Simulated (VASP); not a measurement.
# SiC (P6_3mc) in VASP: single point with LDA

Aim: the single point of SiC with LDA.

All numbers are computed with VASP 6.6.1; they aren't measurements. Logs are shortened: lines on timing, memory, paths and dates and some standing lists are left out, and cuts for length are marked.

## Step 1: The cell of the first run

The structure is hexagonal, space group P6_3mc (No. 186). Conventional cell: a = 3.056 Å, b = 3.056 Å, c = 5.016 Å, α = 90.00°, β = 90.00°, γ = 120.00°. Within 2.5 Å of Si (site symmetry 3m) lie 4 C at 1.87 to 1.89 Å. Within 2.5 Å of C (site symmetry 3m) lie 4 Si at 1.87 to 1.89 Å.

## Step 2: Single point, LDA

Input file INCAR:

```
SYSTEM = SiC
  PREC = Accurate
  ENCUT = 600
  EDIFF = 1E-6
  ISMEAR = 0
  SIGMA = 0.02
  LREAL = .FALSE.
  LASPH = .TRUE.
  NELM = 120
  ALGO = Normal
  ISIF = 2
  LWAVE = .FALSE.
  LCHARG = .FALSE.
  GGA = CA
  NBANDS = 16
  GGA_COMPAT = .FALSE.
```

Input file KPOINTS:

```
Automatic mesh
0
G
  12 12 6
  0 0 0
```

Input file POSCAR:

```
SiC
1.0
    3.0563617581      0.0000000000      0.0000000000
   -1.5281808791      2.6468869257      0.0000000000
    0.0000000000      0.0000000000      5.0159155081
Si C
2 2
Direct
    0.3333333333      0.6666666667      0.0010956159
    0.6666666667      0.3333333333      0.5010956159
    0.3333333333      0.6666666667      0.3769043841
    0.6666666667      0.3333333333      0.8769043841
```

Potentials or basis: VASP PAW LDA potentials, release 64 (Si, C).

Run with:

```bash
$ cat potpaw_LDA.64/Si/POTCAR potpaw_LDA.64/C/POTCAR > POTCAR
$ mpirun -np 1 vasp_std > vasp.out
```

OUTCAR:

```text
SYSTEM = SiC
   PREC = Accurate
   ENCUT = 600
   EDIFF = 1E-6
   ISMEAR = 0
   LREAL = .FALSE.
   LASPH = .TRUE.
   NELM = 120
   ISIF = 2
   GGA = CA

 ion  position               nearest neighbor table
   1  0.333  0.667  0.001-   4 1.87   4 1.87   4 1.87   3 1.89   2 3.07   2 3.07   2 3.07   2 3.07
                             2 3.07   2 3.07
   2  0.667  0.333  0.501-   3 1.87   3 1.87   3 1.87   4 1.89   1 3.07   1 3.07   1 3.07   1 3.07
                             1 3.07   1 3.07
   3  0.333  0.667  0.377-   2 1.87   2 1.87   2 1.87   1 1.89
   4  0.667  0.333  0.877-   1 1.87   1 1.87   1 1.87   2 1.89

  LATTYP: Found a hexagonal cell.
 ALAT       =     3.0563617581
 C/A-ratio  =     1.6411393366

  Lattice vectors:

 A1 = (   3.0563617581,   0.0000000000,   0.0000000000)
 A2 = (  -1.5281808791,   2.6468869257,   0.0000000000)
 A3 = (   0.0000000000,   0.0000000000,   5.0159155081)

Analysis of symmetry for initial positions (statically):
=====================================================================
 Subroutine PRICEL returns:
 Original cell was already a primitive cell.

 Routine SETGRP: Setting up the symmetry group for a
 hexagonal supercell.

 Subroutine GETGRP returns: Found 12 space group operations
 (whereof  6 operations were pure point group operations)
 out of a pool of 24 trial point group operations.

The static configuration has the point symmetry C_3v.
 The point group associated with its full space group is C_6v.

Analysis of symmetry for dynamics (positions and initial velocities):
=====================================================================
 Subroutine PRICEL returns:
 Original cell was already a primitive cell.

 Routine SETGRP: Setting up the symmetry group for a
 hexagonal supercell.

 Subroutine GETGRP returns: Found 12 space group operations
 (whereof  6 operations were pure point group operations)
 out of a pool of 24 trial point group operations.

The dynamic configuration has the point symmetry C_3v.
 The point group associated with its full space group is C_6v.

 Subroutine INISYM returns: Found 12 space group operations
 (whereof  6 operations are pure point group operations),
 and found     1 'primitive' translations

----------------------------------------------------------------------------------------

                                     Primitive cell

  volume of cell :      40.5780

  direct lattice vectors                    reciprocal lattice vectors
     3.056361758  0.000000000  0.000000000     0.327186400  0.188901156  0.000000000
    -1.528180879  2.646886926  0.000000000     0.000000000  0.377802312  0.000000000
     0.000000000  0.000000000  5.015915508     0.000000000  0.000000000  0.199365400

  length of vectors
     3.056361758  3.056361758  5.015915508     0.377802312  0.377802312  0.199365400

  position of ions in fractional coordinates (direct lattice)
     0.333333333  0.666666667  0.001095616
     0.666666667  0.333333333  0.501095616
     0.333333333  0.666666667  0.376904384
     0.666666667  0.333333333  0.876904384

  ion indices of the primitive-cell ions
   primitive index   ion index
                 1           1
                 2           2
                 3           3
                 4           4

----------------------------------------------------------------------------------------

 KPOINTS: Automatic mesh

Automatic generation of k-mesh.
 Grid dimensions read from file:
 generate k-points for:   12   12    6

 Generating k-lattice:

  Cartesian coordinates                     Fractional coordinates (reciprocal lattice)
     0.027265533  0.015741763  0.000000000     0.083333333  0.000000000  0.000000000
     0.000000000  0.031483526  0.000000000     0.000000000  0.083333333  0.000000000
     0.000000000  0.000000000  0.033227567     0.000000000  0.000000000  0.166666667

  Length of vectors
     0.031483526  0.031483526  0.033227567

  Shift w.r.t. Gamma in fractional coordinates (k-lattice)
     0.000000000  0.000000000  0.000000000

 Subroutine IBZKPT returns following result:
 ===========================================

 Found     76 irreducible k-points:

 Following reciprocal coordinates:
            Coordinates               Weight
  0.000000  0.000000  0.000000      1.000000
  0.083333  0.000000  0.000000      6.000000
  0.166667  0.000000  0.000000      6.000000
  0.250000  0.000000  0.000000      6.000000
  0.333333 -0.000000  0.000000      6.000000
  0.416667  0.000000  0.000000      6.000000
[... 16 lines left out ...]
  0.250000  0.000000  0.166667     12.000000
  0.333333 -0.000000  0.166667     12.000000
 [... further k-points ...]
   k-points           NKPTS =     76   k-points in BZ     NKDIM =     76   number of bands    NBANDS=     16
   number of dos      NEDOS =    301   number of ions     NIONS =      4
   total plane-waves  NPLWV =  23040
   dimension x,y,z NGX =    24 NGY =   24 NGZ =   40
   dimension x,y,z NGXF=    48 NGYF=   48 NGZF=   80
   ions per type =               2   2
   NGX,Y,Z   is equivalent  to a cutoff of  13.05, 13.05, 13.26 a.u.
   NGXF,Y,Z  is equivalent  to a cutoff of  26.11, 26.11, 26.51 a.u.
 SYSTEM =  SiC
   PREC   = accura    normal or accurate (medium, high low for compatibility)
   ISTART =      0    job   : 0-new  1-cont  2-samecut
   ICHARG =      2    charge: 1-file 2-atom 10-const
   ISPIN  =      1    spin polarized calculation?
   LNONCOLLINEAR =      F non collinear calculations
   LSORBIT =      F    spin-orbit coupling
   LASPH  =      T    aspherical Exc in radial PAW
   ENCUT  =  600.0 eV  44.10 Ry    6.64 a.u.   6.10  6.10 10.02*2*pi/ulx,y,z
   NELM   =    120;   NELMIN=  2; NELMDL= -5     # of ELM steps
   EDIFF  = 0.1E-05   stopping-criterion for ELM
   LREAL  =      F    real-space projection
   EDIFFG = 0.1E-04   stopping-criterion for IOM
   NSW    =      0    number of steps for IOM
   IBRION =     -1    ionic relax: 0-MD 1-quasi-New 2-CG
   NFREE  =      0    steps in history (QN), initial steepest desc. (CG)
   ISIF   =      2    stress and relaxation
   ISYM   =      2    0-nonsym 1-usesym 2-fastsym
   POTIM  = 0.5000    time-step for ionic-motion
   TEBEG  =    0.0;   TEEND  =   0.0 temperature during run
   PSTRESS=    0.0 pullay stress
   NELECT =      16.0000    total number of electrons
   NUPDOWN=      -1.0000    fix difference up-down
   EMIN   =  10.00;   EMAX   =-10.00  energy-range for DOS
   EFERMI =   0.00;   METHOD = LEGACY
   ISMEAR =     0;   SIGMA  =   0.02  broadening in eV -4-tet -1-fermi 0-gaus
   EFERMI_NEDOS =   21; number of points for ismear=-14 and -15
   IALGO  =     38    algorithm
   IMIX   =      4    mixing-type and parameters
     AMIX     =   0.40;   BMIX     =  1.00
     AMIX_MAG =   1.60;   BMIX_MAG =  1.00
  volume/ion in A,a.u.               =      10.14        68.46
  Fermi-wavevector in a.u.,A,eV,Ry     =   1.200470  2.268560 19.607745  1.441129
  Thomas-Fermi vector in A             =   2.336305
   LORBIT       =      0    0 simple, 1 ext, 2 COOP (PROOUT), +10 PAW based schemes
   GGA     = CA    functional components
   LHFCALC =     F    Hartree Fock is set to
   AEXX    =    0.0000 exact exchange contribution
   IVDW    =     0    specifies the selected vdW correction
   LEPSILON=     F    determine dielectric tensor
   LRPA    =     F    only Hartree local field effects (RPA)
 non-spin polarized calculation
 Gauss-broadening in eV      SIGMA  =   0.02
  energy-cutoff  :      600.00
  volume of cell :       40.58
 maximum number of plane-waves:      1377
   NGX = 13   NGY = 13   NGZ = 21

 number of electron      15.9999999 magnetization

 Free energy of the ion-electron system (eV)
  ---------------------------------------------------
  ext. energy  EPLUGINS =         0.00000000
  ---------------------------------------------------
  free energy    TOTEN  =       -33.28017070 eV

  energy without entropy =      -33.28017070  energy(sigma->0) =      -33.28017070

 E-fermi :   8.5240     XC(G=0): -11.6328

 val. band max:        8.4342055852   @ k =   0.0000   0.0000   0.0000
 cond. band min:      10.5500553313   @ k =   0.3333   0.3333   0.0000
 fundamental gap:      2.1158497461
 Fermi energy:         8.5240235096

 k-point     1 :       0.0000    0.0000    0.0000
  band No.  band energies     occupation
      1      -7.1989      2.00000
      2      -3.5091      2.00000
      3      -0.3940      2.00000
      4       7.1091      2.00000
      5       7.1091      2.00000
      6       8.3194      2.00000
[... 8 lines left out ...]
     15      17.4150      0.00000
     16      19.7511      0.00000

 k-point     2 :       0.0833    0.0000    0.0000
  band No.  band energies     occupation
      1      -7.0762      2.00000
      2      -3.4038      2.00000
      3      -0.2800      2.00000
      4       6.4216      2.00000
      5       6.8927      2.00000
      6       7.9828      2.00000
[... 8 lines left out ...]
     15      17.7162      0.00000
     16      18.8320      0.00000

 k-point     3 :       0.1667    0.0000    0.0000
  band No.  band energies     occupation
      1      -6.7108      2.00000
      2      -3.0960      2.00000
      3       0.0535      2.00000
      4       4.9163      2.00000
      5       6.4057      2.00000
      6       6.8826      2.00000
[... 8 lines left out ...]
     15      18.0180      0.00000
     16      18.3536      0.00000

 k-point     4 :       0.2500    0.0000    0.0000
  band No.  band energies     occupation
      1      -6.1134      2.00000
      2      -2.6212      2.00000
      3       0.5643      2.00000
      4       3.2583      2.00000
      5       5.5005      2.00000
      6       5.8791      2.00000
[... 8 lines left out ...]
     15      18.5307      0.00000
     16      19.2447      0.00000

 k-point     5 :       0.3333   -0.0000    0.0000
  band No.  band energies     occupation
      1      -5.3102      2.00000
      2      -2.1007      2.00000
      3       0.9394      2.00000
      4       2.0911      2.00000
      5       4.0816      2.00000
      6       5.4446      2.00000
[... 8 lines left out ...]
     15      19.3915      0.00000
     16      20.5478      0.00000

 k-point     6 :       0.4167    0.0000    0.0000
  band No.  band energies     occupation
      1      -4.3822      2.00000
      2      -1.9624      2.00000
      3       0.5674      2.00000
      4       2.4149      2.00000
      5       2.8482      2.00000
      6       5.1652      2.00000
[... 8 lines left out ...]
     15      19.5414      0.00000
     16      20.7049      0.00000
[... 267 lines left out ...]
 k-point    21 :       0.0833    0.0000    0.1667
  band No.  band energies     occupation
      1      -6.9383      2.00000
      2      -3.9802      2.00000
      3       0.5142      2.00000
      4       6.5126      2.00000
      5       6.9748      2.00000
      6       7.4197      2.00000
[... 8 lines left out ...]
     15      17.4186      0.00000
     16      19.3011      0.00000

 k-point    22 :       0.1667    0.0000    0.1667
  band No.  band energies     occupation
      1      -6.5740      2.00000
      2      -3.6547      2.00000
      3       0.8114      2.00000
      4       5.0382      2.00000
      5       6.4975      2.00000
      6       6.4991      2.00000
[... 8 lines left out ...]
     15      18.2036      0.00000
     16      18.7260      0.00000

 k-point    23 :       0.2500    0.0000    0.1667
  band No.  band energies     occupation
      1      -5.9786      2.00000
      2      -3.1413      2.00000
      3       1.2059      2.00000
      4       3.4594      2.00000
      5       5.1056      2.00000
      6       5.9780      2.00000
[... 8 lines left out ...]
     15      19.2121      0.00000
     16      19.2846      0.00000

 k-point    24 :       0.3333   -0.0000    0.1667
  band No.  band energies     occupation
      1      -5.1793      2.00000
      2      -2.5264      2.00000
      3       1.0618      2.00000
      4       2.6970      2.00000
      5       3.6564      2.00000
      6       5.5477      2.00000
[... 8 lines left out ...]
     15      19.8019      0.00000
     16      20.5073      0.00000

 [... further k-points ...]

------------------------ aborting loop because EDIFF is reached ----------------------------------------

  FORCE on cell =-STRESS in cart. coord.  units (eV):
  Direction    XX          YY          ZZ          XY          YZ          ZX
  --------------------------------------------------------------------------------------
  -------------------------------------------------------------------------------------
  Total        0.0584596      0.0584596      0.0639178     -0.0000000      0.0000000      0.0000000
  in kB        2.3082141      2.3082141      2.5237255     -0.0000000      0.0000000      0.0000000
  external PRESSURE =       2.3800512 kB  Pullay stress =       0.0000000 kB

 VOLUME and BASIS-vectors are now :
 -----------------------------------------------------------------------------
  energy-cutoff  :      600.00
  volume of cell :       40.58
      direct lattice vectors                 reciprocal lattice vectors
     3.056361758  0.000000000  0.000000000     0.327186400  0.188901156  0.000000000
    -1.528180879  2.646886926  0.000000000     0.000000000  0.377802312  0.000000000
     0.000000000  0.000000000  5.015915508     0.000000000  0.000000000  0.199365400

 POSITION                                       TOTAL-FORCE (eV/Angst)
 -----------------------------------------------------------------------------------
     -0.00000      1.76459      0.00550         0.000000      0.000000      0.000381
      1.52818      0.88230      2.51345        -0.000000      0.000000      0.000381
     -0.00000      1.76459      1.89052         0.000000      0.000000     -0.000381
      1.52818      0.88230      4.39848        -0.000000      0.000000     -0.000381
 -----------------------------------------------------------------------------------
    total drift:                               -0.000000      0.000000     -0.000074

  FREE ENERGIE OF THE ION-ELECTRON SYSTEM (eV)
  ---------------------------------------------------
  free  energy   TOTEN  =       -33.2801707004 eV

  energy  without entropy=      -33.2801707004  energy(sigma->0) =      -33.28017070
```

Run time: 32 s. Hardware: 1 thread of Intel Xeon 8481C, shared host; peak memory 0.17 GiB.

Results:

```yaml
Free_energy: -33.2802 eV
Pressure: 0.2 GPa
Band_gap_on_the_k_mesh: 2.12 eV (least direct gap 3.91 eV)
```
